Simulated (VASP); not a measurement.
Hg, 1 atom in the cell. Symmetry: I4/mmm, No. 139, tetragonal system. Conventional cell: a = 3.753 Å, b = 3.753 Å, c = 3.834 Å, α = 90.00°, β = 90.00°, γ = 90.00°. Within 4.3 Å of Hg (site symmetry 4/mmm) lie 14 Hg at 3.27 to 3.83 Å. 

```yaml
Program: VASP 6.6.1
Task: single point
Functional: PBEsol
Potentials_or_basis: VASP PAW PBE potentials, release 64 (Hg)
Cutoff: 500 eV
k_mesh: 12 × 12 × 12
Occupations: gaussian, width 0.05 eV
Spin: no spin polarisation
Dipole_correction: no
Further_INCAR_settings: ALGO = Normal; EDIFF = 1e-06; NBANDS = 12
```

Potentials or basis: VASP PAW PBE potentials, release 64 (Hg).

Launch:

```sh
$ cat potpaw_PBE.64/Hg/POTCAR > POTCAR
$ mpirun -np 1 vasp_std > vasp.out
```

Hardware: 1 thread of AMD EPYC 7R13 Processor (Zen 3), with other jobs on the host.

Question: Estimate the wall time of this run.

Answer: It took 28 s on 1 thread of AMD EPYC 7R13 Processor (Zen 3) (shared host), peak memory 0.14 GiB. Counts: scf iterations 11, k points 163.
